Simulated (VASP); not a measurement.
A run of VASP 6.6.1:

INCAR

```
ALGO = Normal
DIPOL = 0.5 0.5 0.383
EDIFF = 1E-6
ENCUT = 400
GGA = PE
GGA_COMPAT = F
IDIPOL = 3
ISIF = 2
ISMEAR = 0
IVDW = 12
LASPH = T
LCHARG = T
LDIPOL = T
LELF = T
LREAL = F
LVACPOTAV = T
LVHAR = T
LWAVE = F
NBANDS = 16
NELM = 120
NELMDL = -8
PREC = Accurate
SIGMA = 0.05
```

The input KPOINTS:

```
k-points
0
Gamma
  9 9 1
```

File POSCAR:

```
AlP
1.0
    3.9263056458      0.0000000000      0.0000000000
   -1.9631528229      3.4002804323      0.0000000000
    0.0000000000      0.0000000000     17.5175017991
Al P
2 2
Direct
    0.3333333333      0.6666666667      0.2573854966
    0.3333333333      0.6666666667      0.5090624166
    0.6666666667      0.3333333333      0.2568859448
    0.0000000000      1.0000000000      0.5085628648
```

Potentials or basis: VASP PAW PBE potentials, release 64 (Al, P).

Run with:

```bash
$ cat potpaw_PBE.64/Al/POTCAR potpaw_PBE.64/P/POTCAR > POTCAR
$ mpirun -np 1 vasp_std > vasp.out
```

Hardware: 1 thread of Intel Xeon 8481C, on a shared host.

Estimate the wall time of this run.

Wall time 69 s on 1 thread of Intel Xeon 8481C (shared host), peak memory 0.29 GiB. Counts: scf iterations 23, k points 12.
